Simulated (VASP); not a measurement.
Input of a VASP 6.6.1 run:

INCAR

```
SYSTEM = RaF2
PREC = Accurate
ENCUT = 520
EDIFF = 1E-6
ISMEAR = 0
SIGMA = 0.05
LREAL = .False.
LASPH = .True.
NELM = 100
ALGO = Normal
ISIF = 2
LWAVE = .False.
LCHARG = .True.
GGA = PE
LELF = .True.
LVHAR = .True.
NBANDS = 19
```

KPOINTS

```
Automatic mesh
0
Gamma
  6 6 4
  0 0 0
```

POSCAR

```
RaF2
1.0
    4.3547798490      0.0000000000      0.0000000000
   -2.1773899245      3.7713499771      0.0000000000
    0.0000000000      0.0000000000      5.8419323354
Ra F
1 2
Direct
    0.0000000000      0.0000000000      0.0000000000
    0.3333333333      0.6666666667      0.1689702478
    0.6666666667      0.3333333333      0.8310297522
```

Potentials or basis: VASP PAW PBE potentials, release 64 (Ra_sv, F).

Command:

```bash
$ cat potpaw_PBE.64/Ra_sv/POTCAR potpaw_PBE.64/F/POTCAR > POTCAR
$ mpirun -np 1 vasp_std > vasp.out
```

**Question.** What does it give for the pressure?

**Answer.** -0.1 GPa.

**Question.** What does it give for the largest force?

**Answer.** 0.011 eV/Å.

**Question.** Estimate the band gap on the k mesh.

**Answer.** 5.13 eV (least direct gap 5.23 eV).

Forces in eV/Å, atoms in the order of the input:
```
Ra   0.000  0.000  0.000
F    0.000  0.000  0.011
F    0.000  0.000 -0.011
```

Caveat: spin-orbit coupling is left out, which moves the levels of the heavy elements. A k mesh can miss the band edges.

The PBE single point behind this (3 atoms in its input) took 35 s on one MPI rank of AMD EPYC 7R13 (Zen 3). The host was shared with other jobs, which can slow a run.
